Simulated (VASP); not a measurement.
# LiF (P1) in VASP: relaxation of cell and atoms with PBE

Aim: the relaxation of cell and atoms of LiF with PBE.

Program: VASP 6.6.1. These are calculated values, not measurements. Logs are shortened: lines on timing, memory, paths and dates and some standing lists are left out, and cuts for length are marked.

### Step 1. The cell of the first run

The typed cell holds 12 atoms: a = 2.989 Å, b = 5.198 Å, c = 7.238 Å, α = 87.24°, β = 88.44°, γ = 90.33°.

### Step 2. Relaxation of cell and atoms, PBE

INCAR reads:

```
PREC = Accurate
ENCUT = 600
EDIFF = 1E-7
ISMEAR = 0
SIGMA = 0.1
LREAL = False
LASPH = True
NELM = 80
ALGO = Normal
ISIF = 3
LWAVE = False
LCHARG = False
GGA = PE
IBRION = 2
NSW = 80
EDIFFG = -0.025
```

KPOINTS reads:

```
Automatic mesh
0
Gamma
  4 4 2
```

POSCAR reads:

```
LiF
1.0
    1.5022469755     -2.5839022474     -0.0403798903
   -4.5079886594     -2.5846226264     -0.1233512098
   -0.1028546799     -0.1749839021     -7.2354854858
Li F
6 6
Direct
    0.4814294552      1.0000335349      0.6695788924
   -0.0335032065      0.4928473013      0.6722071174
    0.2545634377      0.7468996621     -0.0028972241
    0.7707039388      0.2531768866      0.0010742911
    0.7646872573      0.7416577254      0.3379792101
    0.2466021331      0.2548194190      0.3236341358
    0.7556226199      0.7455827781      0.8383197195
    0.2542463666      0.2586082530      0.8286642206
    0.4768215329      1.0034269074      0.1766808666
    0.0265186863      0.4928275657      0.1643135113
    0.2576874232      0.7593936167      0.4930626001
    0.7446203557      0.2507263498      0.4973826593
```

Potentials or basis: VASP PAW PBE potentials, release 64 (Li_sv, F).

Started as:

```sh
$ cat potpaw_PBE.64/Li_sv/POTCAR potpaw_PBE.64/F/POTCAR > POTCAR
$ mpirun -np 1 vasp_std > vasp.out
```

OUTCAR:

```text
PREC = Accurate
   ENCUT = 600
   EDIFF = 1E-7
   ISMEAR = 0
   LREAL = False
   LASPH = True
   NELM = 80
   ISIF = 3
   GGA = PE
   IBRION = 2
   NSW = 80
   EDIFFG = -0.025

 ion  position               nearest neighbor table
   1  0.481  0.000  0.670-  12 1.91   8 1.93   7 1.96  11 1.96
   2  0.966  0.493  0.672-   8 1.85   7 1.92  12 1.95  11 2.03
   3  0.255  0.747  0.997-  10 1.86   7 1.86   7 1.91   9 2.03
   4  0.771  0.253  0.001-   8 1.88  10 1.93   9 1.96   8 2.01
   5  0.765  0.742  0.338-  11 1.87  11 1.88   9 1.97  10 1.99
   6  0.247  0.255  0.324-  10 1.79   9 1.85  12 1.93  12 1.97
   7  0.756  0.746  0.838-   3 1.86   3 1.91   2 1.92   1 1.96
   8  0.254  0.259  0.829-   2 1.85   4 1.88   1 1.93   4 2.01
   9  0.477  0.003  0.177-   6 1.85   4 1.96   5 1.97   3 2.03
  10  0.027  0.493  0.164-   6 1.79   3 1.86   4 1.93   5 1.99
  11  0.258  0.759  0.493-   5 1.87   5 1.88   1 1.96   2 2.03
  12  0.745  0.251  0.497-   1 1.91   6 1.93   2 1.95   6 1.97

  LATTYP: Found a triclinic cell.
 ALAT       =     7.7555646763
 B/A-ratio  =     0.3854180844
 C/A-ratio  =     0.6702067006
 COS(alpha) =     0.0057101820
 COS(beta)  =     0.0470617841
 COS(gamma) =     0.3599765623

  Lattice vectors:

 A1 = (   1.6051016554,  -2.4089183453,   7.1951055955)
 A2 = (   1.5022469755,  -2.5839022474,  -0.0403798903)
 A3 = (   4.5079886594,   2.5846226264,   0.1233512098)

Analysis of symmetry for initial positions (statically):
=====================================================================
 Subroutine PRICEL returns:
 Original cell was already a primitive cell.

 Routine SETGRP: Setting up the symmetry group for a
 triclinic supercell.

 Subroutine GETGRP returns: Found  1 space group operations
 (whereof  1 operations were pure point group operations)
 out of a pool of  2 trial point group operations.

The static configuration has the point symmetry C_1 .

Analysis of symmetry for dynamics (positions and initial velocities):
=====================================================================
 Subroutine PRICEL returns:
 Original cell was already a primitive cell.

 Routine SETGRP: Setting up the symmetry group for a
 triclinic supercell.

 Subroutine GETGRP returns: Found  1 space group operations
 (whereof  1 operations were pure point group operations)
 out of a pool of  2 trial point group operations.

The dynamic configuration has the point symmetry C_1 .

 Subroutine INISYM returns: Found  1 space group operations
 (whereof  1 operations are pure point group operations),
 and found     1 'primitive' translations

----------------------------------------------------------------------------------------

                                     Primitive cell

  volume of cell :     112.2876

  direct lattice vectors                    reciprocal lattice vectors
     1.502246976 -2.583902247 -0.040379890     0.166353333 -0.290368678  0.004657549
    -4.507988659 -2.584622626 -0.123351210    -0.166436213 -0.096837410  0.004707871
    -0.102854680 -0.174983902 -7.235485486     0.001909033  0.003271386 -0.138313980

  length of vectors
     2.989134881  5.197831413  7.238331898     0.334677596  0.192615319  0.138365832

  position of ions in fractional coordinates (direct lattice)
     0.481429455  0.000033535  0.669578892
     0.966496793  0.492847301  0.672207117
     0.254563438  0.746899662  0.997102776
     0.770703939  0.253176887  0.001074291
     0.764687257  0.741657725  0.337979210
     0.246602133  0.254819419  0.323634136
     0.755622620  0.745582778  0.838319719
     0.254246367  0.258608253  0.828664221
     0.476821533  0.003426907  0.176680867
     0.026518686  0.492827566  0.164313511
     0.257687423  0.759393617  0.493062600
     0.744620356  0.250726350  0.497382659

  ion indices of the primitive-cell ions
   primitive index   ion index
                 1           1
                 2           2
                 3           3
                 4           4
                 5           5
                 6           6
                 7           7
                 8           8
                 9           9
                10          10
                11          11
                12          12

----------------------------------------------------------------------------------------

 KPOINTS: Automatic mesh

Automatic generation of k-mesh.
 Grid dimensions read from file:
 generate k-points for:    4    4    2

 Generating k-lattice:

  Cartesian coordinates                     Fractional coordinates (reciprocal lattice)
     0.041588333 -0.072592169  0.001164387     0.250000000 -0.000000000 -0.000000000
    -0.041609053 -0.024209352  0.001176968     0.000000000  0.250000000  0.000000000
     0.000954516  0.001635693 -0.069156990     0.000000000  0.000000000  0.500000000

  Length of vectors
     0.083669399  0.048153830  0.069182916

  Shift w.r.t. Gamma in fractional coordinates (k-lattice)
     0.000000000  0.000000000  0.000000000

 Subroutine IBZKPT returns following result:
 ===========================================

 Found     20 irreducible k-points:

 Following reciprocal coordinates:
            Coordinates               Weight
  0.000000  0.000000  0.000000      1.000000
  0.250000 -0.000000  0.000000      2.000000
  0.500000 -0.000000  0.000000      1.000000
 -0.000000  0.250000 -0.000000      2.000000
  0.250000  0.250000 -0.000000      2.000000
  0.500000  0.250000  0.000000      2.000000
[... 12 lines left out ...]
  0.250000  0.500000  0.500000      2.000000
  0.500000  0.500000  0.500000      1.000000
   k-points           NKPTS =     20   k-points in BZ     NKDIM =     20   number of bands    NBANDS=     37
   number of dos      NEDOS =    301   number of ions     NIONS =     12
   total plane-waves  NPLWV =  60480
   dimension x,y,z NGX =    24 NGY =   42 NGZ =   60
   dimension x,y,z NGXF=    48 NGYF=   84 NGZF=  120
   ions per type =               6   6
   NGX,Y,Z   is equivalent  to a cutoff of  13.35, 13.43, 13.78 a.u.
   NGXF,Y,Z  is equivalent  to a cutoff of  26.70, 26.87, 27.56 a.u.
 SYSTEM =  unknown system
   PREC   = accura    normal or accurate (medium, high low for compatibility)
   ISTART =      0    job   : 0-new  1-cont  2-samecut
   ICHARG =      2    charge: 1-file 2-atom 10-const
   ISPIN  =      1    spin polarized calculation?
   LNONCOLLINEAR =      F non collinear calculations
   LSORBIT =      F    spin-orbit coupling
   LASPH  =      T    aspherical Exc in radial PAW
   ENCUT  =  600.0 eV  44.10 Ry    6.64 a.u.   5.97 10.38 14.46*2*pi/ulx,y,z
   NELM   =     80;   NELMIN=  2; NELMDL= -5     # of ELM steps
   EDIFF  = 0.1E-06   stopping-criterion for ELM
   LREAL  =      F    real-space projection
   EDIFFG = -.3E-01   stopping-criterion for IOM
   NSW    =     80    number of steps for IOM
   IBRION =      2    ionic relax: 0-MD 1-quasi-New 2-CG
   NFREE  =      1    steps in history (QN), initial steepest desc. (CG)
   ISIF   =      3    stress and relaxation
   ISYM   =      2    0-nonsym 1-usesym 2-fastsym
   POTIM  = 0.5000    time-step for ionic-motion
   TEBEG  =    0.0;   TEEND  =   0.0 temperature during run
   PSTRESS=    0.0 pullay stress
   NELECT =      60.0000    total number of electrons
   NUPDOWN=      -1.0000    fix difference up-down
   EMIN   =  10.00;   EMAX   =-10.00  energy-range for DOS
   EFERMI =   0.00;   METHOD = LEGACY
   ISMEAR =     0;   SIGMA  =   0.10  broadening in eV -4-tet -1-fermi 0-gaus
   EFERMI_NEDOS =   21; number of points for ismear=-14 and -15
   IALGO  =     38    algorithm
   IMIX   =      4    mixing-type and parameters
     AMIX     =   0.40;   BMIX     =  1.00
     AMIX_MAG =   1.60;   BMIX_MAG =  1.00
  volume/ion in A,a.u.               =       9.36        63.15
  Fermi-wavevector in a.u.,A,eV,Ry     =   1.328459  2.510423 24.011589  1.764802
  Thomas-Fermi vector in A             =   2.457694
   LORBIT       =      0    0 simple, 1 ext, 2 COOP (PROOUT), +10 PAW based schemes
   GGA     = PE    functional components
   LHFCALC =     F    Hartree Fock is set to
   AEXX    =    0.0000 exact exchange contribution
   IVDW    =     0    specifies the selected vdW correction
   LEPSILON=     F    determine dielectric tensor
   LRPA    =     F    only Hartree local field effects (RPA)
 conjugate gradient relaxation of ions
 non-spin polarized calculation
 Gauss-broadening in eV      SIGMA  =   0.10
  energy-cutoff  :      600.00
  volume of cell :      112.29
 maximum number of plane-waves:      3776
   NGX = 11   NGY = 21   NGZ = 29

--------------------------------------- Ionic step        1  -------------------------------------------

 number of electron      60.0000017 magnetization

 Free energy of the ion-electron system (eV)
  ---------------------------------------------------
  ext. energy  EPLUGINS =         0.00000000
  ---------------------------------------------------
  free energy    TOTEN  =       -56.96691772 eV

  energy without entropy =      -56.96691772  energy(sigma->0) =      -56.96691772

------------------------ aborting loop because EDIFF is reached ----------------------------------------

  FORCE on cell =-STRESS in cart. coord.  units (eV):
  Direction    XX          YY          ZZ          XY          YZ          ZX
  --------------------------------------------------------------------------------------
  -------------------------------------------------------------------------------------
  Total       -0.4721964     -0.8673999      1.4433737     -0.1992581     -0.9502570     -0.5385946
  in kB       -6.7375415    -12.3765093     20.5948015     -2.8431181    -13.5587578     -7.6849461
  external PRESSURE =       0.4935836 kB  Pullay stress =       0.0000000 kB
[... 119 lines left out ...]
  FREE ENERGIE OF THE ION-ELECTRON SYSTEM (eV)
  ---------------------------------------------------
  free  energy   TOTEN  =       -57.1123792107 eV

  energy  without entropy=      -57.1123792107  energy(sigma->0) =      -57.11237921

[... ionic steps 4 to 44 ...]

--------------------------------------- Ionic step       45  -------------------------------------------

 number of electron      60.0000059 magnetization

------------------------ aborting loop because EDIFF is reached ----------------------------------------

  FORCE on cell =-STRESS in cart. coord.  units (eV):
  Direction    XX          YY          ZZ          XY          YZ          ZX
  --------------------------------------------------------------------------------------
  -------------------------------------------------------------------------------------
  Total       -0.0386673      0.0992273     -0.0646650     -0.0108416      0.0119336      0.0016033
  in kB       -0.6217120      1.5954251     -1.0397156     -0.1743161      0.1918743      0.0257792
  external PRESSURE =      -0.0220008 kB  Pullay stress =       0.0000000 kB
[... 77 lines left out ...]
  energy  without entropy=      -57.9139910242  energy(sigma->0) =      -57.91399102

--------------------------------------- Ionic step       47  -------------------------------------------

 number of electron      60.0000051 magnetization

 Free energy of the ion-electron system (eV)
  ---------------------------------------------------
  ext. energy  EPLUGINS =         0.00000000
  ---------------------------------------------------
  free energy    TOTEN  =       -57.91460528 eV

  energy without entropy =      -57.91460528  energy(sigma->0) =      -57.91460528

 E-fermi :  -0.6458     XC(G=0):  -9.9057

 val. band max:       -1.1185348532   @ k =   0.0000   0.0000   0.0000
 cond. band min:       7.8224002046   @ k =   0.0000   0.0000   0.0000
 fundamental gap:      8.9409350578
 Fermi energy:        -0.6457778327

 k-point     1 :       0.0000    0.0000    0.0000
  band No.  band energies     occupation
      1     -42.0698      2.00000
      2     -42.0305      2.00000
      3     -42.0274      2.00000
      4     -42.0128      2.00000
      5     -42.0103      2.00000
      6     -42.0005      2.00000
[... 828 lines left out ...]
  FREE ENERGIE OF THE ION-ELECTRON SYSTEM (eV)
  ---------------------------------------------------
  free  energy   TOTEN  =       -57.9146052753 eV

  energy  without entropy=      -57.9146052753  energy(sigma->0) =      -57.91460528

 reached required accuracy - stopping structural energy minimisation
```

It took 41 min on 1 thread of Intel Xeon Platinum 8488C (Sapphire Rapids), shared host; peak memory 0.26 GiB.

What came out:

| Property | Result |
| --- | --- |
| Free energy | -57.9146 eV |
| Relaxed volume | 8.30 Å³/atom |
| Relaxed cell | a = 2.864 Å, b = 4.959 Å, c = 7.015 Å, α = 89.98°, β = 89.91°, γ = 90.04° |
| Space group after relaxing (to 0.1 Å) | Fm-3m (No. 225) |
| Energy gained by relaxing | 79.0 meV/atom |
| Ionic steps | 47 |
| Pressure after relaxing | 0.0 GPa |
| Largest force after relaxing | 0.018 eV/Å |
| Band gap on the k mesh | 8.94 eV |

Forces on the atoms (eV/Å):
```
Li   0.003  0.002 -0.002
Li   0.011 -0.013  0.000
Li  -0.007  0.006 -0.006
Li   0.001  0.013  0.002
Li  -0.003  0.002 -0.005
Li  -0.006 -0.004  0.000
F    0.003  0.004 -0.001
F    0.006  0.011  0.012
F   -0.003 -0.004 -0.001
F    0.006  0.000 -0.008
F    0.000 -0.003  0.004
F   -0.011 -0.013  0.004
```

Step by step:
| step | energy change (eV) | largest force (eV/Å) | pressure (GPa) | volume (Å³) |
| --- | --- | --- | --- | --- |
| 1 | 0.0000 | 0.7581 | 0.05 | 112.29 |
| 3 | -0.1455 | 0.3331 | -0.55 | 112.36 |
| 5 | -0.1747 | 0.1556 | -0.02 | 111.00 |
| 7 | -0.1826 | 0.0979 | 0.26 | 110.40 |
| 9 | -0.1872 | 0.0628 | -0.07 | 111.03 |
| 11 | -0.1898 | 0.0539 | 0.00 | 110.93 |
| 13 | -0.1950 | 0.0906 | 0.02 | 110.80 |
| 15 | -0.1963 | 0.1560 | 0.01 | 110.71 |
| 17 | -0.1983 | 0.1642 | -0.01 | 110.68 |
| 19 | -0.2086 | 0.2007 | -0.12 | 110.54 |
| 21 | -0.2635 | 0.3717 | -1.05 | 109.97 |
| 23 | -0.3190 | 0.5582 | -2.71 | 109.14 |
| 25 | -0.3263 | 0.5743 | -2.88 | 108.88 |
| 27 | -0.3277 | 0.5821 | -2.95 | 108.73 |
| 29 | -0.3472 | 0.5711 | -2.87 | 108.44 |
| 31 | -0.4285 | 0.5295 | -2.49 | 107.12 |
| 33 | -0.5711 | 0.7610 | 0.29 | 101.95 |
| 35 | -0.6113 | 0.5825 | -0.41 | 102.73 |
| 37 | -0.8017 | 0.3729 | -0.44 | 101.67 |
| 39 | -0.8597 | 0.2621 | -0.24 | 100.83 |
| 41 | -0.9334 | 0.1218 | 0.11 | 99.60 |
| 43 | -0.9424 | 0.0624 | -0.04 | 99.74 |
| 45 | -0.9469 | 0.0380 | 0.00 | 99.65 |
| 47 | -0.9477 | 0.0179 | 0.01 | 99.62 |

Final structure:
```xyz
12
Lattice="1.4317 -2.4803 -0.0033 -4.2965 -2.4763 -0.0005 0.0002 -0.0027 -7.0147" Properties=species:S:1:pos:R:3 pbc="T T T"
Li    0.4754   -0.8278   -4.6773
Li   -0.9616   -3.2998   -4.6795
Li   -2.3850   -2.4861   -7.0138
Li    0.4774   -2.4879   -0.0038
Li   -2.3837   -4.1299   -2.3392
Li   -0.9517   -1.6497   -2.3398
F    -2.3896   -4.1360   -5.8486
F    -0.9577   -1.6587   -5.8494
F    -3.8180   -3.3040   -1.1710
F    -0.9551   -3.3061   -1.1714
F    -2.3857   -2.4743   -3.5095
F     0.4793   -2.4754   -3.5113
```

Caveat: the k points lie up to 0.55 Å⁻¹ apart in the final cell; the cutoff is under 1.25 times the usual one of these potentials, so pressure, stress and relaxed cells hold a basis-set (Pulay) error.
